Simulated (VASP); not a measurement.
# In2Se3 in VASP: single point with PBE+D3(BJ)

Aim: the single point of In2Se3 with PBE+D3(BJ).

All numbers are computed with VASP 6.6.1; they aren't measurements. Logs are shortened: lines on timing, memory, paths and dates and some standing lists are left out, and cuts for length are marked.

## Step 1: The cell of the first run

The cell holds a slab with vacuum, 5 atoms: a = 4.084 Å, b = 4.084 Å, c = 31.970 Å, α = 90.00°, β = 90.00°, γ = 120.00°.

## Step 2: Single point, PBE+D3(BJ)

INCAR reads:

```
PREC = Accurate
ENCUT = 400
EDIFF = 1E-6
ISMEAR = 0
SIGMA = 0.04
LREAL = F
LASPH = T
NELM = 120
ALGO = Normal
ISIF = 2
LWAVE = F
LCHARG = F
LDIPOL = T
IDIPOL = 3
DIPOL = 0.5 0.5 0.656
GGA = PE
IVDW = 12
NBANDS = 30
GGA_COMPAT = F
NELMDL = -8
```

KPOINTS reads:

```
regular mesh
0
Gamma
  12 12 1
```

POSCAR reads:

```
In2Se3
1.0
    4.0839250656      0.0000000000      0.0000000000
   -2.0419625328      3.5367828540      0.0000000000
    0.0000000000      0.0000000000     31.9700000000
Se In
3 2
Direct
    0.6666666667      0.3333333333      0.5481981751
    0.0000000000      0.0000000000      0.6659476907
    0.6666666667      0.3333333333      0.7591031826
    0.0000000000      0.0000000000      0.5868806678
    0.3333333333      0.6666666667      0.7179124754
```

Potentials or basis: VASP PAW PBE potentials, release 64 (Se, In_d).

The run is started by

```
> cat potpaw_PBE.64/Se/POTCAR potpaw_PBE.64/In_d/POTCAR > POTCAR
> mpirun -np 1 vasp_std > vasp.out
```

OUTCAR:

```text
PREC = Accurate
   ENCUT = 400
   EDIFF = 1E-6
   ISMEAR = 0
   LREAL = F
   LASPH = T
   NELM = 120
   ISIF = 2
   GGA = PE
   IVDW = 12
   NELMDL = -8
 IVDW          = 12

 ion  position               nearest neighbor table
   1  0.667  0.333  0.548-   4 2.66   4 2.66   4 2.66
   2  0.000  0.000  0.666-   4 2.53   5 2.88   5 2.88   5 2.88
   3  0.667  0.333  0.759-   5 2.70   5 2.70   5 2.70
   4  0.000  0.000  0.587-   2 2.53   1 2.66   1 2.66   1 2.66
   5  0.333  0.667  0.718-   3 2.70   3 2.70   3 2.70   2 2.88   2 2.88   2 2.88

  LATTYP: Found a hexagonal cell.
 ALAT       =     4.0839250656
 C/A-ratio  =     7.8282533314

  Lattice vectors:

 A1 = (   4.0839250656,   0.0000000000,   0.0000000000)
 A2 = (  -2.0419625328,   3.5367828540,   0.0000000000)
 A3 = (   0.0000000000,   0.0000000000,  31.9700000000)

Analysis of symmetry for initial positions (statically):
=====================================================================
 Subroutine PRICEL returns:
 Original cell was already a primitive cell.

 Routine SETGRP: Setting up the symmetry group for a
 hexagonal supercell.

 Subroutine GETGRP returns: Found  6 space group operations
 (whereof  6 operations were pure point group operations)
 out of a pool of 24 trial point group operations.

The static configuration has the point symmetry C_3v.

Analysis of symmetry for dynamics (positions and initial velocities):
=====================================================================
 Subroutine PRICEL returns:
 Original cell was already a primitive cell.

 Routine SETGRP: Setting up the symmetry group for a
 hexagonal supercell.

 Subroutine GETGRP returns: Found  6 space group operations
 (whereof  6 operations were pure point group operations)
 out of a pool of 24 trial point group operations.

The dynamic configuration has the point symmetry C_3v.

 Subroutine INISYM returns: Found  6 space group operations
 (whereof  6 operations are pure point group operations),
 and found     1 'primitive' translations

----------------------------------------------------------------------------------------

                                     Primitive cell

  volume of cell :     461.7733

  direct lattice vectors                    reciprocal lattice vectors
     4.083925066  0.000000000  0.000000000     0.244862475  0.141371416  0.000000000
    -2.041962533  3.536782854  0.000000000     0.000000000  0.282742832  0.000000000
     0.000000000  0.000000000 31.970000000     0.000000000  0.000000000  0.031279324

  length of vectors
     4.083925066  4.083925066 31.970000000     0.282742832  0.282742832  0.031279324

  position of ions in fractional coordinates (direct lattice)
     0.666666667  0.333333333  0.548198175
     0.000000000  0.000000000  0.665947691
     0.666666667  0.333333333  0.759103183
     0.000000000  0.000000000  0.586880668
     0.333333333  0.666666667  0.717912475

  ion indices of the primitive-cell ions
   primitive index   ion index
                 1           1
                 2           2
                 3           3
                 4           4
                 5           5

----------------------------------------------------------------------------------------

 KPOINTS: regular mesh

Automatic generation of k-mesh.
 Grid dimensions read from file:
 generate k-points for:   12   12    1

 Generating k-lattice:

  Cartesian coordinates                     Fractional coordinates (reciprocal lattice)
     0.020405206  0.011780951  0.000000000     0.083333333  0.000000000  0.000000000
     0.000000000  0.023561903  0.000000000     0.000000000  0.083333333  0.000000000
     0.000000000  0.000000000  0.031279324     0.000000000  0.000000000  1.000000000

  Length of vectors
     0.023561903  0.023561903  0.031279324

  Shift w.r.t. Gamma in fractional coordinates (k-lattice)
     0.000000000  0.000000000  0.000000000

 Subroutine IBZKPT returns following result:
 ===========================================

 Found     19 irreducible k-points:

 Following reciprocal coordinates:
            Coordinates               Weight
  0.000000  0.000000  0.000000      1.000000
  0.083333  0.000000  0.000000      6.000000
  0.166667 -0.000000  0.000000      6.000000
  0.250000  0.000000  0.000000      6.000000
  0.333333 -0.000000  0.000000      6.000000
  0.416667 -0.000000  0.000000      6.000000
[... 11 lines left out ...]
  0.333333  0.250000  0.000000     12.000000
  0.333333  0.333333  0.000000      2.000000
   k-points           NKPTS =     19   k-points in BZ     NKDIM =     19   number of bands    NBANDS=     30
   number of dos      NEDOS =    301   number of ions     NIONS =      5
   total plane-waves  NPLWV = 164640
   dimension x,y,z NGX =    28 NGY =   28 NGZ =  210
   dimension x,y,z NGXF=    56 NGYF=   56 NGZF=  420
   ions per type =               3   2
   NGX,Y,Z   is equivalent  to a cutoff of  11.40, 11.40, 10.92 a.u.
   NGXF,Y,Z  is equivalent  to a cutoff of  22.80, 22.80, 21.84 a.u.
 SYSTEM =  unknown system
   PREC   = accura    normal or accurate (medium, high low for compatibility)
   ISTART =      0    job   : 0-new  1-cont  2-samecut
   ICHARG =      2    charge: 1-file 2-atom 10-const
   ISPIN  =      1    spin polarized calculation?
   LNONCOLLINEAR =      F non collinear calculations
   LSORBIT =      F    spin-orbit coupling
   LASPH  =      T    aspherical Exc in radial PAW
   ENCUT  =  400.0 eV  29.40 Ry    5.42 a.u.   6.66  6.66 52.13*2*pi/ulx,y,z
   NELM   =    120;   NELMIN=  2; NELMDL= -8     # of ELM steps
   EDIFF  = 0.1E-05   stopping-criterion for ELM
   LREAL  =      F    real-space projection
   EDIFFG = 0.1E-04   stopping-criterion for IOM
   NSW    =      0    number of steps for IOM
   IBRION =     -1    ionic relax: 0-MD 1-quasi-New 2-CG
   NFREE  =      0    steps in history (QN), initial steepest desc. (CG)
   ISIF   =      2    stress and relaxation
   ISYM   =      2    0-nonsym 1-usesym 2-fastsym
   POTIM  = 0.5000    time-step for ionic-motion
   TEBEG  =    0.0;   TEEND  =   0.0 temperature during run
   PSTRESS=    0.0 pullay stress
   NELECT =      44.0000    total number of electrons
   NUPDOWN=      -1.0000    fix difference up-down
   EMIN   =  10.00;   EMAX   =-10.00  energy-range for DOS
   EFERMI =   0.00;   METHOD = LEGACY
   ISMEAR =     0;   SIGMA  =   0.04  broadening in eV -4-tet -1-fermi 0-gaus
   EFERMI_NEDOS =   21; number of points for ismear=-14 and -15
   IALGO  =     38    algorithm
   IMIX   =      4    mixing-type and parameters
     AMIX     =   0.40;   BMIX     =  1.00
     AMIX_MAG =   1.60;   BMIX_MAG =  1.00
  volume/ion in A,a.u.               =      92.35       623.24
  Fermi-wavevector in a.u.,A,eV,Ry     =   0.747738  1.413020  7.607182  0.559112
  Thomas-Fermi vector in A             =   1.843863
   LORBIT       =      0    0 simple, 1 ext, 2 COOP (PROOUT), +10 PAW based schemes
   GGA     = PE    functional components
   LHFCALC =     F    Hartree Fock is set to
   AEXX    =    0.0000 exact exchange contribution
   IVDW    =    12    specifies the selected vdW correction
   LEPSILON=     F    determine dielectric tensor
   LRPA    =     F    only Hartree local field effects (RPA)
 non-spin polarized calculation
 Gauss-broadening in eV      SIGMA  =   0.04
  energy-cutoff  :      400.00
  volume of cell :      461.77
 maximum number of plane-waves:      8469
 NGX is ok and might be reduce to    28
   NGX = 13   NGY = 13   NGZ =105

 number of electron      43.9999987 magnetization

 dipolmoment           0.000000      0.000000      0.096536 electrons x Angstroem

 Free energy of the ion-electron system (eV)
  ---------------------------------------------------
  ext. energy  EPLUGINS =         0.00000000
  ---------------------------------------------------
  free energy    TOTEN  =       -18.16453157 eV

  energy without entropy =      -18.16453157  energy(sigma->0) =      -18.16453157

 E-fermi :  -2.7312     XC(G=0):  -3.0741

 val. band max:       -2.9738894512   @ k =   0.1667  -0.0000   0.0000
 cond. band min:      -2.1799892523   @ k =   0.0000   0.0000   0.0000
 fundamental gap:      0.7939001989
 Fermi energy:        -2.7311957778

 k-point     1 :       0.0000    0.0000    0.0000
  band No.  band energies     occupation
      1     -17.6996      2.00000
      2     -17.5584      2.00000
      3     -17.5584      2.00000
      4     -17.4485      2.00000
      5     -17.4485      2.00000
      6     -16.7225      2.00000
[... 22 lines left out ...]
     29       2.1322      0.00000
     30       2.5251      0.00000

 k-point     2 :       0.0833    0.0000    0.0000
  band No.  band energies     occupation
      1     -17.7015      2.00000
      2     -17.5755      2.00000
      3     -17.5546      2.00000
      4     -17.4531      2.00000
      5     -17.4484      2.00000
      6     -16.7498      2.00000
[... 22 lines left out ...]
     29       2.0892      0.00000
     30       2.5823      0.00000

 k-point     3 :       0.1667   -0.0000    0.0000
  band No.  band energies     occupation
      1     -17.7143      2.00000
      2     -17.6108      2.00000
      3     -17.5446      2.00000
      4     -17.4615      2.00000
      5     -17.4476      2.00000
      6     -16.8099      2.00000
[... 22 lines left out ...]
     29       2.2790      0.00000
     30       2.8224      0.00000

 k-point     4 :       0.2500    0.0000    0.0000
  band No.  band energies     occupation
      1     -17.7517      2.00000
      2     -17.6301      2.00000
      3     -17.5322      2.00000
      4     -17.4691      2.00000
      5     -17.4451      2.00000
      6     -16.8825      2.00000
[... 22 lines left out ...]
     29       2.8889      0.00000
     30       3.2165      0.00000

 k-point     5 :       0.3333   -0.0000    0.0000
  band No.  band energies     occupation
      1     -17.7980      2.00000
      2     -17.6323      2.00000
      3     -17.5218      2.00000
      4     -17.4752      2.00000
      5     -17.4404      2.00000
      6     -16.9479      2.00000
[... 22 lines left out ...]
     29       3.1244      0.00000
     30       3.6940      0.00000
[... 361 lines left out ...]
     29       3.7916      0.00000
     30       4.0389      0.00000

 k-point    17 :       0.2500    0.2500    0.0000
  band No.  band energies     occupation
      1     -17.8324      2.00000
      2     -17.6304      2.00000
      3     -17.5236      2.00000
      4     -17.4696      2.00000
      5     -17.4458      2.00000
      6     -16.9463      2.00000
[... 22 lines left out ...]
     29       3.8088      0.00000
     30       3.8757      0.00000

 k-point    18 :       0.3333    0.2500    0.0000
  band No.  band energies     occupation
      1     -17.8453      2.00000
      2     -17.6287      2.00000
      3     -17.5241      2.00000
      4     -17.4666      2.00000
      5     -17.4481      2.00000
      6     -16.9477      2.00000
[... 22 lines left out ...]
     29       3.9121      0.00000
     30       4.1946      0.00000

 k-point    19 :       0.3333    0.3333    0.0000
  band No.  band energies     occupation
      1     -17.8486      2.00000
      2     -17.6281      2.00000
      3     -17.5254      2.00000
      4     -17.4599      2.00000
      5     -17.4549      2.00000
      6     -16.9329      2.00000
[... 22 lines left out ...]
     29       4.3508      0.00000
     30       4.3863      0.00000

------------------------ aborting loop because EDIFF is reached ----------------------------------------

 vacuum level on the upper side and lower side of the slab       (xc-potential included)         0.586        -0.600

 Edisp (eV)   -1.24294

 E8    (eV) :    -0.5810

  FORCE on cell =-STRESS in cart. coord.  units (eV):
  Direction    XX          YY          ZZ          XY          YZ          ZX
  --------------------------------------------------------------------------------------
  -------------------------------------------------------------------------------------
  Total      -0.74202    -0.74202     0.07347     0.00000     0.00000     0.00000
  in kB      -2.57453    -2.57453     0.25492     0.00000     0.00000     0.00000
  external pressure =       -1.63 kB  Pullay stress =        0.00 kB

 VOLUME and BASIS-vectors are now :
 -----------------------------------------------------------------------------
  energy-cutoff  :      400.00
  volume of cell :      461.77
      direct lattice vectors                 reciprocal lattice vectors
     4.083925066  0.000000000  0.000000000     0.244862475  0.141371416  0.000000000
    -2.041962533  3.536782854  0.000000000     0.000000000  0.282742832  0.000000000
     0.000000000  0.000000000 31.970000000     0.000000000  0.000000000  0.031279324

 POSITION                                       TOTAL-FORCE (eV/Angst)
 -----------------------------------------------------------------------------------
      2.04196      1.17893     17.52590         0.000000      0.000000     -0.045857
      0.00000      0.00000     21.29035         0.000000      0.000000      0.000103
      2.04196      1.17893     24.26853        -0.000000     -0.000000      0.007256
      0.00000      0.00000     18.76257         0.000000      0.000000      0.031908
     -0.00000      2.35786     22.95166        -0.000000      0.000000      0.006589
 -----------------------------------------------------------------------------------
    total drift:                               -0.000001     -0.000000     -0.000150

  FREE ENERGIE OF THE ION-ELECTRON SYSTEM (eV)
  ---------------------------------------------------
  free  energy   TOTEN  =       -19.4074745323 eV

  energy  without entropy=      -19.4074745323  energy(sigma->0) =      -19.40747453

 vacuum level on the upper side and lower side of the slab         3.391         2.181
```

Wall time 5.3 min (1 thread of Intel Xeon 8481C, shared host); peak memory 0.51 GiB.

What came out:

```yaml
Free_energy: -19.4075 eV
Largest_force: 0.046 eV/Å
Band_gap_on_the_k_mesh: 0.79 eV (least direct gap 0.89 eV)
Dispersion_energy_per_atom: -0.249 eV
```

Forces on the atoms (eV/Å):
```
Se   0.000  0.000 -0.046
Se   0.000  0.000  0.000
Se   0.000  0.000  0.007
In   0.000  0.000  0.032
In   0.000  0.000  0.007
```

Caveat: semilocal functionals underestimate gaps, and a narrow one can read as zero; spin-orbit coupling is left out, which moves the levels of the heavy elements.
